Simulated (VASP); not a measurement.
Input of a VASP 6.6.1 run:

Contents of POSCAR:

```
Mg
1.0
    3.1956185613      0.0000000000      0.0000000000
   -1.5978092807      2.7674868549      0.0000000000
    0.0000000000      0.0000000000      5.1081856978
Mg
2
Direct
    0.3333333333      0.6666666667      0.2500000000
    0.6666666667      0.3333333333      0.7500000000
```

The input INCAR.step1:

```
SYSTEM = Mg
PREC = Accurate
ENCUT = 660
ISMEAR = 0
SIGMA = 0.1
LREAL = .False.
LASPH = .True.
NELM = 120
NBANDS = 9
GGA = PE
ALGO = Normal
EDIFF = 1E-5
LWAVE = .True.
LCHARG = .False.
GGA_COMPAT = .False.
```

The input INCAR.step2:

```
SYSTEM = Mg
PREC = Accurate
ENCUT = 660
EDIFF = 1E-6
ISMEAR = 0
SIGMA = 0.1
LREAL = .False.
LASPH = .True.
NELM = 120
ALGO = Normal
ISIF = 2
LWAVE = .False.
LCHARG = .False.
METAGGA = R2SCAN
LMIXTAU = .True.
NBANDS = 9
ISTART = 1
GGA_COMPAT = .False.
```

File KPOINTS:

```
regular mesh
0
Gamma
  15 15 8
  0 0 0
```

Potentials or basis: VASP PAW PBE potentials, release 64 (Mg).

Launch:

```bash
$ cat potpaw_PBE.64/Mg/POTCAR > POTCAR
$ cp INCAR.step1 INCAR
$ mpirun -np 1 vasp_std > vasp.out
$ cp INCAR.step2 INCAR
$ mpirun -np 1 vasp_std > vasp.out
```

(1) What does it give for the pressure?

(2) Predict the band gap on the k mesh.

Results:

(1) -0.3 GPa.

(2) zero (bands 2 and 3 overlap by 1.95 eV).

Caveat: the PAW data sets were made with another functional, which shifts forces and pressure a little.

Run time: the r2SCAN single point behind this (2 atoms in its input) took 3.4 min of wall time on one MPI rank of Intel Xeon (Emerald Rapids). The host was shared with other jobs.
